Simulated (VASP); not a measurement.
# In (Im-3m) in VASP: single point with HSE06

Aim: the single point of In with HSE06.

Everything below comes from runs of VASP 6.6.1. Logs are shortened: lines on timing, memory, paths and dates and some standing lists are left out, and cuts for length are marked.

### 1 The cell of the first run

It takes space group Im-3m (No. 229, cubic). The conventional cell has a = 3.812 Å, b = 3.812 Å, c = 3.812 Å, α = 90.00°, β = 90.00°, γ = 90.00°. In (site symmetry m-3m) has 14 In at 3.30 to 3.81 Å within 4.3 Å.

This isn't the form of In at room conditions, which is tetragonal.

### 2 Single point, HSE06 (27.71 Å³/atom)

Contents of POSCAR:

```
In
1.0
   -1.9061989848      1.9061989848      1.9061989848
    1.9061989848     -1.9061989848      1.9061989848
    1.9061989848      1.9061989848     -1.9061989848
In
1
Direct
    0.0000000000      0.0000000000      0.0000000000
```

Contents of INCAR.step1:

```
SYSTEM = In
ALGO = Normal ; EDIFF = 1E-5
ENCUT = 400 ; GGA = PE
GGA_COMPAT = .False. ; ISIF = 2
ISMEAR = 0 ; LASPH = .True.
LCHARG = .False. ; LREAL = .False.
LWAVE = .True. ; NBANDS = 12
NELM = 120 ; PREC = Accurate
SIGMA = 0.05
```

Contents of INCAR.step2:

```
SYSTEM = In
ALGO = Normal ; EDIFF = 1E-6
ENCUT = 400 ; GGA = PE
GGA_COMPAT = .False. ; HFSCREEN = 0.2079
ISIF = 2 ; ISMEAR = 0
ISTART = 1 ; LASPH = .True.
LCHARG = .False. ; LHFCALC = .True.
LREAL = .False. ; LWAVE = .False.
NBANDS = 12 ; NELM = 120
PREC = Accurate ; PRECFOCK = Normal
SIGMA = 0.05
```

Contents of KPOINTS:

```
k-points
0
Gamma
  8 8 8
  0 0 0
```

Potentials or basis: VASP PAW PBE potentials, release 64 (In_d).

Command:

```
$ cat potpaw_PBE.64/In_d/POTCAR > POTCAR
$ cp INCAR.step1 INCAR
$ mpirun -np 1 vasp_std > vasp.out
$ cp INCAR.step2 INCAR
$ mpirun -np 1 vasp_std > vasp.out
```

OUTCAR:

```text
SYSTEM = In
   EDIFF = 1E-6
   ENCUT = 400
   GGA = PE
   HFSCREEN = 0.2079
   ISIF = 2
   ISMEAR = 0
   ISTART = 1
   LASPH = .True.
   LHFCALC = .True.
   LREAL = .False.
   NELM = 120
   PREC = Accurate
   PRECFOCK = Normal

 ion  position               nearest neighbor table
   1  0.000  0.000  0.000-

  LATTYP: Found a body centered cubic cell.
 ALAT       =     3.8123979696

  Lattice vectors:

 A1 = (  -1.9061989848,   1.9061989848,   1.9061989848)
 A2 = (   1.9061989848,  -1.9061989848,   1.9061989848)
 A3 = (   1.9061989848,   1.9061989848,  -1.9061989848)

Analysis of symmetry for initial positions (statically):
=====================================================================
 Subroutine PRICEL returns:
 Original cell was already a primitive cell.

 Routine SETGRP: Setting up the symmetry group for a
 body centered cubic supercell.

 Subroutine GETGRP returns: Found 48 space group operations
 (whereof 48 operations were pure point group operations)
 out of a pool of 48 trial point group operations.

The static configuration has the point symmetry O_h .

Analysis of symmetry for dynamics (positions and initial velocities):
=====================================================================
 Subroutine PRICEL returns:
 Original cell was already a primitive cell.

 Routine SETGRP: Setting up the symmetry group for a
 body centered cubic supercell.

 Subroutine GETGRP returns: Found 48 space group operations
 (whereof 48 operations were pure point group operations)
 out of a pool of 48 trial point group operations.

The dynamic configuration has the point symmetry O_h .

 Subroutine INISYM returns: Found 48 space group operations
 (whereof 48 operations are pure point group operations),
 and found     1 'primitive' translations

----------------------------------------------------------------------------------------

                                     Primitive cell

  volume of cell :      27.7054

  direct lattice vectors                    reciprocal lattice vectors
    -1.906198985  1.906198985  1.906198985     0.000000000  0.262302102  0.262302102
     1.906198985 -1.906198985  1.906198985     0.262302102  0.000000000  0.262302102
     1.906198985  1.906198985 -1.906198985     0.262302102  0.262302102  0.000000000

  length of vectors
     3.301633491  3.301633491  3.301633491     0.370951190  0.370951190  0.370951190

  position of ions in fractional coordinates (direct lattice)
     0.000000000  0.000000000  0.000000000

  ion indices of the primitive-cell ions
   primitive index   ion index
                 1           1

----------------------------------------------------------------------------------------

 KPOINTS: k-points

Automatic generation of k-mesh.
 Grid dimensions read from file:
 generate k-points for:    8    8    8

 Generating k-lattice:

  Cartesian coordinates                     Fractional coordinates (reciprocal lattice)
     0.000000000  0.032787763  0.032787763     0.125000000  0.000000000  0.000000000
     0.032787763  0.000000000  0.032787763     0.000000000  0.125000000  0.000000000
     0.032787763  0.032787763  0.000000000     0.000000000  0.000000000  0.125000000

  Length of vectors
     0.046368899  0.046368899  0.046368899

  Shift w.r.t. Gamma in fractional coordinates (k-lattice)
     0.000000000  0.000000000  0.000000000

 Subroutine IBZKPT returns following result:
 ===========================================

 Found     29 irreducible k-points:

 Following reciprocal coordinates:
            Coordinates               Weight
  0.000000  0.000000  0.000000      1.000000
  0.125000  0.000000  0.000000     12.000000
  0.250000  0.000000  0.000000     12.000000
  0.375000  0.000000  0.000000     12.000000
  0.500000  0.000000  0.000000      6.000000
  0.125000  0.125000  0.000000     24.000000
[... 16 lines left out ...]
 -0.250000  0.250000  0.250000      6.000000
 -0.375000  0.375000  0.250000     24.000000
 [... further k-points ...]
   k-points           NKPTS =     29   k-points in BZ     NKDIM =    512   number of bands    NBANDS=     12
   number of dos      NEDOS =    301   number of ions     NIONS =      1
   total plane-waves  NPLWV =  13824
   dimension x,y,z NGX =    24 NGY =   24 NGZ =   24
   dimension x,y,z NGXF=    48 NGYF=   48 NGZF=   48
   ions per type =               1
   NGX,Y,Z   is equivalent  to a cutoff of  12.08, 12.08, 12.08 a.u.
   NGXF,Y,Z  is equivalent  to a cutoff of  24.17, 24.17, 24.17 a.u.
 SYSTEM =  In
   PREC   = accura    normal or accurate (medium, high low for compatibility)
   ISTART =      1    job   : 0-new  1-cont  2-samecut
   ICHARG =      0    charge: 1-file 2-atom 10-const
   ISPIN  =      1    spin polarized calculation?
   LNONCOLLINEAR =      F non collinear calculations
   LSORBIT =      F    spin-orbit coupling
   LASPH  =      T    aspherical Exc in radial PAW
   ENCUT  =  400.0 eV  29.40 Ry    5.42 a.u.   5.38  5.38  5.38*2*pi/ulx,y,z
   NELM   =    120;   NELMIN=  2; NELMDL=  0     # of ELM steps
   EDIFF  = 0.1E-05   stopping-criterion for ELM
   LREAL  =      F    real-space projection
   EDIFFG = 0.1E-04   stopping-criterion for IOM
   NSW    =      0    number of steps for IOM
   IBRION =     -1    ionic relax: 0-MD 1-quasi-New 2-CG
   NFREE  =      0    steps in history (QN), initial steepest desc. (CG)
   ISIF   =      2    stress and relaxation
   ISYM   =      3    0-nonsym 1-usesym 2-fastsym
   POTIM  = 0.5000    time-step for ionic-motion
   TEBEG  =    0.0;   TEEND  =   0.0 temperature during run
   PSTRESS=    0.0 pullay stress
   NELECT =      13.0000    total number of electrons
   NUPDOWN=      -1.0000    fix difference up-down
   EMIN   =  10.00;   EMAX   =-10.00  energy-range for DOS
   EFERMI =   0.00;   METHOD = LEGACY
   ISMEAR =     0;   SIGMA  =   0.05  broadening in eV -4-tet -1-fermi 0-gaus
   EFERMI_NEDOS =   21; number of points for ismear=-14 and -15
   IALGO  =     38    algorithm
   IMIX   =      1    mixing-type and parameters
     AMIX     =   0.40;   BMIX     =  1.00
     AMIX_MAG =   1.60;   BMIX_MAG =  1.00
  volume/ion in A,a.u.               =      27.71       186.97
  Fermi-wavevector in a.u.,A,eV,Ry     =   1.272138  2.403993 22.018802  1.618336
  Thomas-Fermi vector in A             =   2.405033
   LORBIT       =      0    0 simple, 1 ext, 2 COOP (PROOUT), +10 PAW based schemes
   GGA     = PE    functional components
   LHFCALC =     T    Hartree Fock is set to
   PRECFOCK=normal    Normal, Fast or Accurate (Low or Medium for compatibility)
   ENCUT4O =  -1.0   cutoff for four orbital integrals eV
   NKREDX  =     1    reduce k-point grid by
   NKREDY  =     1    reduce k-point grid by
   NKREDZ  =     1    reduce k-point grid by
   AEXX    =    0.2500 exact exchange contribution
   HFSCREEN=    0.2079 screening length (either q_TF or 0.3 A-1)
   HFSCREENC=   0.2079 screening length for correlation (either q_TF or 0.3 A-1)
   ENCUTFOCK=  -1.0 apply spherical cutoff to Coloumb kernel
   IVDW    =     0    specifies the selected vdW correction
   LEPSILON=     F    determine dielectric tensor
   LRPA    =     F    only Hartree local field effects (RPA)
 non-spin polarized calculation
 Gauss-broadening in eV      SIGMA  =   0.05
  energy-cutoff  :      400.00
  volume of cell :       27.71
 maximum number of plane-waves:       531
 NGX is ok and might be reduce to    24

 number of electron      13.0000014 magnetization

 Free energy of the ion-electron system (eV)
  ---------------------------------------------------
  ext. energy  EPLUGINS =         0.00000000
  ---------------------------------------------------
  free energy    TOTEN  =        -2.84642343 eV

  energy without entropy =       -2.84382318  energy(sigma->0) =       -2.84512330

 E-fermi :   7.0121     XC(G=0):  -8.2796

 val. band max:        6.9730226654   @ k =   0.5000   0.5000   0.3750
 cond. band min:       7.0175788973   @ k =  -0.3750   0.3750   0.1250
 fundamental gap:      0.0445562319
 Fermi energy:         7.0121359944

 k-point     1 :       0.0000    0.0000    0.0000
  band No.  band energies     occupation
      1      -9.8225      2.00000
      2      -9.8225      2.00000
      3      -9.8225      2.00000
      4      -9.5779      2.00000
      5      -9.5779      2.00000
      6      -3.5204      2.00000
      7      18.3652      0.00000
      8      18.3652      0.00000
      9      18.3652      0.00000
     10      20.4344      0.00000
     11      20.4344      0.00000
     12      20.4344      0.00000

 k-point     2 :       0.1250    0.0000    0.0000
  band No.  band energies     occupation
      1      -9.8368      2.00000
      2      -9.8097      2.00000
      3      -9.7663      2.00000
      4      -9.5924      2.00000
      5      -9.5788      2.00000
      6      -3.1284      2.00000
      7      15.3248      0.00000
      8      16.9416      0.00000
      9      17.5437      0.00000
     10      19.0734      0.00000
     11      19.3487      0.00000
     12      20.3379      0.00000

 k-point     3 :       0.2500    0.0000    0.0000
  band No.  band energies     occupation
      1      -9.8711      2.00000
      2      -9.8009      2.00000
      3      -9.6277      2.00000
      4      -9.6116      2.00000
      5      -9.5808      2.00000
      6      -1.9337      2.00000
      7      10.8229      0.00000
      8      14.9950      0.00000
      9      16.0664      0.00000
     10      18.0756      0.00000
     11      18.1923      0.00000
     12      21.3351      0.00000
[... 286 lines left out ...]
 k-point    23 :      -0.2500    0.2500    0.2500
  band No.  band energies     occupation
      1      -9.7397      2.00000
      2      -9.6844      2.00000
      3      -9.6844      2.00000
      4      -9.6486      2.00000
      5      -9.6410      2.00000
      6      -0.3459      2.00000
      7      11.7351      0.00000
      8      11.7351      0.00000
      9      11.9167      0.00000
     10      14.5359      0.00000
     11      23.0619      0.00000
     12      23.0619      0.00000

 k-point    24 :      -0.3750    0.3750    0.2500
  band No.  band energies     occupation
      1      -9.7986      2.00000
      2      -9.7214      2.00000
      3      -9.6887      2.00000
      4      -9.6117      2.00000
      5      -9.5071      2.00000
      6       1.6427      2.00000
      7       8.0645      0.00000
      8      10.4759      0.00000
      9      12.0069      0.00000
     10      14.9005      0.00000
     11      20.0541      0.00000
     12      22.5191      0.00000

 [... further k-points ...]

------------------------ aborting loop because EDIFF is reached ----------------------------------------

  FORCE on cell =-STRESS in cart. coord.  units (eV):
  Direction    XX          YY          ZZ          XY          YZ          ZX
  --------------------------------------------------------------------------------------
  -------------------------------------------------------------------------------------
  Total       -0.2109622     -0.2109622     -0.2109622      0.0000000     -0.0000000      0.0000000
  in kB      -12.1997363    -12.1997363    -12.1997363      0.0000000     -0.0000000      0.0000000
  external PRESSURE =     -12.1997363 kB  Pullay stress =       0.0000000 kB

 VOLUME and BASIS-vectors are now :
 -----------------------------------------------------------------------------
  energy-cutoff  :      400.00
  volume of cell :       27.71
      direct lattice vectors                 reciprocal lattice vectors
    -1.906198985  1.906198985  1.906198985     0.000000000  0.262302102  0.262302102
     1.906198985 -1.906198985  1.906198985     0.262302102  0.000000000  0.262302102
     1.906198985  1.906198985 -1.906198985     0.262302102  0.262302102  0.000000000

 POSITION                                       TOTAL-FORCE (eV/Angst)
 -----------------------------------------------------------------------------------
      0.00000      0.00000      0.00000        -0.000000      0.000000      0.000000
 -----------------------------------------------------------------------------------
    total drift:                               -0.000001      0.000010      0.000011

  FREE ENERGIE OF THE ION-ELECTRON SYSTEM (eV)
  ---------------------------------------------------
  free  energy   TOTEN  =        -2.8464234264 eV

  energy  without entropy=       -2.8438231796  energy(sigma->0) =       -2.84512330
```

It took 42 min on 1 thread of Intel Xeon 8259CL, shared host; peak memory 0.25 GiB.

What came out:

```
Free energy            : -2.8464 eV
Pressure               : -1.2 GPa
Band gap on the k mesh : zero (an odd number of electrons rules out a gap without spin polarisation)
```

Caveat: the PAW data sets were made with another functional, which shifts forces and pressure a little; spin-orbit coupling is left out, which moves the levels of the heavy elements.

The gap in the log of VASP goes by the Fermi energy; the results here count the filled bands.